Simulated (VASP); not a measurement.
# MgSe (F-43m) in VASP: single point with HSE06

Aim: the single point of MgSe with HSE06.

All numbers are computed with VASP 6.6.1; they aren't measurements. Logs are shortened: lines on timing, memory, paths and dates and some standing lists are left out, and cuts for length are marked.

## Step 1: The cell of the first run

The structure is cubic, space group F-43m (No. 216). The conventional cell has a = 5.937 Å, b = 5.937 Å, c = 5.937 Å, α = 90.00°, β = 90.00°, γ = 90.00°. Mg (site symmetry -43m) has 4 Se at 2.57 Å within 3.4 Å. Within 3.4 Å of Se (site symmetry -43m) lie 4 Mg at 2.57 Å.

## Step 2: Single point, HSE06

The input, POSCAR:

```
MgSe
1.0
    0.0000000000      2.9684320554      2.9684320554
    2.9684320554      0.0000000000      2.9684320554
    2.9684320554      2.9684320554      0.0000000000
Mg Se
1 1
Direct
    0.0000000000      0.0000000000      0.0000000000
    0.2500000000      0.2500000000      0.2500000000
```

The input, INCAR.step1:

```
ALGO = Normal
EDIFF = 1E-5
ENCUT = 520
GGA = PE
GGA_COMPAT = False
ISIF = 2
ISMEAR = 0
LASPH = True
LREAL = False
LWAVE = True
NBANDS = 11
NELM = 120
PREC = Accurate
SIGMA = 0.01
```

The input, INCAR.step2:

```
ALGO = Normal
EDIFF = 1E-6
ENCUT = 520
GGA = PE
GGA_COMPAT = False
HFSCREEN = 0.2079
ISIF = 2
ISMEAR = 0
ISTART = 1
LASPH = True
LCHARG = True
LELF = True
LHFCALC = True
LREAL = False
LVHAR = True
LWAVE = False
NBANDS = 11
NELM = 120
PREC = Accurate
PRECFOCK = Normal
SIGMA = 0.01
```

The input, KPOINTS:

```
k-points
0
Gamma
  6 6 6
```

Potentials or basis: VASP PAW PBE potentials, release 64 (Mg, Se).

Launch:

```
$ cat potpaw_PBE.64/Mg/POTCAR potpaw_PBE.64/Se/POTCAR > POTCAR
$ cp INCAR.step1 INCAR
$ mpirun -np 1 vasp_std > vasp.out
$ cp INCAR.step2 INCAR
$ mpirun -np 1 vasp_std > vasp.out
```

OUTCAR:

```text
EDIFF = 1E-6
   ENCUT = 520
   GGA = PE
   HFSCREEN = 0.2079
   ISIF = 2
   ISMEAR = 0
   ISTART = 1
   LASPH = True
   LHFCALC = True
   LREAL = False
   NELM = 120
   PREC = Accurate
   PRECFOCK = Normal

 ion  position               nearest neighbor table
   1  0.000  0.000  0.000-   2 2.57   2 2.57   2 2.57   2 2.57
   2  0.250  0.250  0.250-   1 2.57   1 2.57   1 2.57   1 2.57

  LATTYP: Found a face centered cubic cell.
 ALAT       =     5.9368641108

  Lattice vectors:

 A1 = (   0.0000000000,   2.9684320554,   2.9684320554)
 A2 = (   2.9684320554,   0.0000000000,   2.9684320554)
 A3 = (   2.9684320554,   2.9684320554,   0.0000000000)

Analysis of symmetry for initial positions (statically):
=====================================================================
 Subroutine PRICEL returns:
 Original cell was already a primitive cell.

 Routine SETGRP: Setting up the symmetry group for a
 face centered cubic supercell.

 Subroutine GETGRP returns: Found 24 space group operations
 (whereof 24 operations were pure point group operations)
 out of a pool of 48 trial point group operations.

The static configuration has the point symmetry T_d .

Analysis of symmetry for dynamics (positions and initial velocities):
=====================================================================
 Subroutine PRICEL returns:
 Original cell was already a primitive cell.

 Routine SETGRP: Setting up the symmetry group for a
 face centered cubic supercell.

 Subroutine GETGRP returns: Found 24 space group operations
 (whereof 24 operations were pure point group operations)
 out of a pool of 48 trial point group operations.

The dynamic configuration has the point symmetry T_d .

 Subroutine INISYM returns: Found 24 space group operations
 (whereof 24 operations are pure point group operations),
 and found     1 'primitive' translations

----------------------------------------------------------------------------------------

                                     Primitive cell

  volume of cell :      52.3132

  direct lattice vectors                    reciprocal lattice vectors
     0.000000000  2.968432055  2.968432055    -0.168439092  0.168439092  0.168439092
     2.968432055  0.000000000  2.968432055     0.168439092 -0.168439092  0.168439092
     2.968432055  2.968432055  0.000000000     0.168439092  0.168439092 -0.168439092

  length of vectors
     4.197996872  4.197996872  4.197996872     0.291745065  0.291745065  0.291745065

  position of ions in fractional coordinates (direct lattice)
     0.000000000  0.000000000  0.000000000
     0.250000000  0.250000000  0.250000000

  ion indices of the primitive-cell ions
   primitive index   ion index
                 1           1
                 2           2

----------------------------------------------------------------------------------------

 KPOINTS: k-points

Automatic generation of k-mesh.
 Grid dimensions read from file:
 generate k-points for:    6    6    6

 Generating k-lattice:

  Cartesian coordinates                     Fractional coordinates (reciprocal lattice)
    -0.028073182  0.028073182  0.028073182     0.166666667  0.000000000  0.000000000
     0.028073182 -0.028073182  0.028073182     0.000000000  0.166666667  0.000000000
     0.028073182  0.028073182 -0.028073182     0.000000000  0.000000000  0.166666667

  Length of vectors
     0.048624178  0.048624178  0.048624178

  Shift w.r.t. Gamma in fractional coordinates (k-lattice)
     0.000000000  0.000000000  0.000000000

 Subroutine IBZKPT returns following result:
 ===========================================

 Found     16 irreducible k-points:

 Following reciprocal coordinates:
            Coordinates               Weight
  0.000000  0.000000  0.000000      1.000000
  0.166667  0.000000  0.000000      8.000000
  0.333333  0.000000  0.000000      8.000000
  0.500000  0.000000  0.000000      4.000000
  0.166667  0.166667  0.000000      6.000000
  0.333333  0.166667  0.000000     24.000000
[... 8 lines left out ...]
 -0.333333  0.333333  0.166667     24.000000
 -0.333333  0.500000  0.166667     12.000000
   k-points           NKPTS =     16   k-points in BZ     NKDIM =    216   number of bands    NBANDS=     11
   number of dos      NEDOS =    301   number of ions     NIONS =      2
   total plane-waves  NPLWV =  32768
   dimension x,y,z NGX =    32 NGY =   32 NGZ =   32
   dimension x,y,z NGXF=    64 NGYF=   64 NGZF=   64
   ions per type =               1   1
   NGX,Y,Z   is equivalent  to a cutoff of  12.67, 12.67, 12.67 a.u.
   NGXF,Y,Z  is equivalent  to a cutoff of  25.34, 25.34, 25.34 a.u.
 SYSTEM =  unknown system
   PREC   = accura    normal or accurate (medium, high low for compatibility)
   ISTART =      1    job   : 0-new  1-cont  2-samecut
   ICHARG =      0    charge: 1-file 2-atom 10-const
   ISPIN  =      1    spin polarized calculation?
   LNONCOLLINEAR =      F non collinear calculations
   LSORBIT =      F    spin-orbit coupling
   LASPH  =      T    aspherical Exc in radial PAW
   ENCUT  =  520.0 eV  38.22 Ry    6.18 a.u.   7.81  7.81  7.81*2*pi/ulx,y,z
   NELM   =    120;   NELMIN=  2; NELMDL=  0     # of ELM steps
   EDIFF  = 0.1E-05   stopping-criterion for ELM
   LREAL  =      F    real-space projection
   EDIFFG = 0.1E-04   stopping-criterion for IOM
   NSW    =      0    number of steps for IOM
   IBRION =     -1    ionic relax: 0-MD 1-quasi-New 2-CG
   NFREE  =      0    steps in history (QN), initial steepest desc. (CG)
   ISIF   =      2    stress and relaxation
   ISYM   =      3    0-nonsym 1-usesym 2-fastsym
   POTIM  = 0.5000    time-step for ionic-motion
   TEBEG  =    0.0;   TEEND  =   0.0 temperature during run
   PSTRESS=    0.0 pullay stress
   NELECT =       8.0000    total number of electrons
   NUPDOWN=      -1.0000    fix difference up-down
   EMIN   =  10.00;   EMAX   =-10.00  energy-range for DOS
   EFERMI =   0.00;   METHOD = LEGACY
   ISMEAR =     0;   SIGMA  =   0.01  broadening in eV -4-tet -1-fermi 0-gaus
   EFERMI_NEDOS =   21; number of points for ismear=-14 and -15
   IALGO  =     38    algorithm
   IMIX   =      1    mixing-type and parameters
     AMIX     =   0.40;   BMIX     =  1.00
     AMIX_MAG =   1.60;   BMIX_MAG =  1.00
  volume/ion in A,a.u.               =      26.16       176.51
  Fermi-wavevector in a.u.,A,eV,Ry     =   0.875456  1.654372 10.427824  0.766423
  Thomas-Fermi vector in A             =   1.995129
   LORBIT       =      0    0 simple, 1 ext, 2 COOP (PROOUT), +10 PAW based schemes
   GGA     = PE    functional components
   LHFCALC =     T    Hartree Fock is set to
   PRECFOCK=normal    Normal, Fast or Accurate (Low or Medium for compatibility)
   ENCUT4O =  -1.0   cutoff for four orbital integrals eV
   NKREDX  =     1    reduce k-point grid by
   NKREDY  =     1    reduce k-point grid by
   NKREDZ  =     1    reduce k-point grid by
   AEXX    =    0.2500 exact exchange contribution
   HFSCREEN=    0.2079 screening length (either q_TF or 0.3 A-1)
   HFSCREENC=   0.2079 screening length for correlation (either q_TF or 0.3 A-1)
   ENCUTFOCK=  -1.0 apply spherical cutoff to Coloumb kernel
   IVDW    =     0    specifies the selected vdW correction
   LEPSILON=     F    determine dielectric tensor
   LRPA    =     F    only Hartree local field effects (RPA)
 non-spin polarized calculation
 Gauss-broadening in eV      SIGMA  =   0.01
  energy-cutoff  :      520.00
  volume of cell :       52.31
 maximum number of plane-waves:      1420
  NGX = 24; NGY = 24; NGZ = 24

 number of electron       7.9999999 magnetization

 Free energy of the ion-electron system (eV)
  ---------------------------------------------------
  ext. energy  EPLUGINS =         0.00000000
  ---------------------------------------------------
  free energy    TOTEN  =        -8.79222201 eV

  energy without entropy =       -8.79222201  energy(sigma->0) =       -8.79222201

 E-fermi :   0.1411     XC(G=0):  -6.8735

 val. band max:        0.0320480072   @ k =   0.0000   0.0000   0.0000
 cond. band min:       3.6611796375   @ k =   0.0000   0.0000   0.0000
 fundamental gap:      3.6291316302
 Fermi energy:         0.1411483670

 k-point     1 :       0.0000    0.0000    0.0000
  band No.  band energies     occupation
      1     -12.6678      2.00000
      2       0.0320      2.00000
      3       0.0320      2.00000
      4       0.0320      2.00000
      5       3.6612      0.00000
      6       8.2646      0.00000
      7       8.2646      0.00000
      8       8.2646      0.00000
      9      11.5504      0.00000
     10      11.5504      0.00000
     11      12.9688      0.00000

 k-point     2 :       0.1667    0.0000    0.0000
  band No.  band energies     occupation
      1     -12.5244      2.00000
      2      -1.1913      2.00000
      3      -0.0782      2.00000
      4      -0.0782      2.00000
      5       4.7558      0.00000
      6       8.0668      0.00000
      7       8.5360      0.00000
      8       8.5360      0.00000
      9      10.8111      0.00000
     10      10.8111      0.00000
     11      12.5946      0.00000

 k-point     3 :       0.3333    0.0000    0.0000
  band No.  band energies     occupation
      1     -12.2074      2.00000
      2      -2.7972      2.00000
      3      -0.2781      2.00000
      4      -0.2781      2.00000
      5       5.3448      0.00000
      6       8.3168      0.00000
      7       8.3168      0.00000
      8       8.8757      0.00000
      9      11.7355      0.00000
     10      11.7355      0.00000
     11      11.9713      0.00000
[... 155 lines left out ...]
 k-point    15 :      -0.3333    0.3333    0.1667
  band No.  band energies     occupation
      1     -11.8704      2.00000
      2      -2.8607      2.00000
      3      -1.8542      2.00000
      4      -1.0048      2.00000
      5       6.3378      0.00000
      6       7.3787      0.00000
      7       9.0351      0.00000
      8       9.8564      0.00000
      9      11.4165      0.00000
     10      13.4906      0.00000
     11      15.0891      0.00000

 k-point    16 :      -0.3333    0.5000    0.1667
  band No.  band energies     occupation
      1     -11.8157      2.00000
      2      -2.8450      2.00000
      3      -1.7367      2.00000
      4      -1.3993      2.00000
      5       5.5271      0.00000
      6       7.2263      0.00000
      7       9.7030      0.00000
      8      10.1183      0.00000
      9      12.8758      0.00000
     10      14.3474      0.00000
     11      14.9809      0.00000

------------------------ aborting loop because EDIFF is reached ----------------------------------------

  FORCE on cell =-STRESS in cart. coord.  units (eV):
  Direction    XX          YY          ZZ          XY          YZ          ZX
  --------------------------------------------------------------------------------------
  -------------------------------------------------------------------------------------
  Total        0.0677381      0.0677381      0.0677381      0.0000000     -0.0000000      0.0000000
  in kB        2.0745898      2.0745898      2.0745898      0.0000000     -0.0000000      0.0000000
  external PRESSURE =       2.0745898 kB  Pullay stress =       0.0000000 kB

 VOLUME and BASIS-vectors are now :
 -----------------------------------------------------------------------------
  energy-cutoff  :      520.00
  volume of cell :       52.31
      direct lattice vectors                 reciprocal lattice vectors
     0.000000000  2.968432055  2.968432055    -0.168439092  0.168439092  0.168439092
     2.968432055  0.000000000  2.968432055     0.168439092 -0.168439092  0.168439092
     2.968432055  2.968432055  0.000000000     0.168439092  0.168439092 -0.168439092

 POSITION                                       TOTAL-FORCE (eV/Angst)
 -----------------------------------------------------------------------------------
      0.00000      0.00000      0.00000         0.000000      0.000000      0.000000
      1.48422      1.48422      1.48422        -0.000000     -0.000000     -0.000000
 -----------------------------------------------------------------------------------
    total drift:                               -0.000000      0.000001      0.000000

  FREE ENERGIE OF THE ION-ELECTRON SYSTEM (eV)
  ---------------------------------------------------
  free  energy   TOTEN  =        -8.7922220054 eV

  energy  without entropy=       -8.7922220054  energy(sigma->0) =       -8.79222201
```

It took 24 min on 1 thread of Oxide Virtual Turin-like, shared host; peak memory 0.27 GiB.

Results:

| Property | Result |
| --- | --- |
| Free energy | -8.7922 eV |
| Pressure | 0.2 GPa |
| Band gap on the k mesh | 3.63 eV |

Levels at points of the mesh, in eV from the valence-band top:
```
           k point  band 1  band 2  band 3  band 4  band 5  band 6  band 7  band 8
(0.00, 0.00, 0.00)  -12.70    0.00    0.00    0.00    3.63    8.23    8.23    8.23
(0.50, 0.00, 0.00)  -12.06   -3.49   -0.40   -0.40    5.25    8.01    8.01    9.31
(0.50, 0.50, 0.00)  -11.85   -3.19   -1.21   -1.21    4.31    5.88   12.10   12.65
```

Caveat: the PAW data sets were made with another functional, which shifts forces and pressure a little.
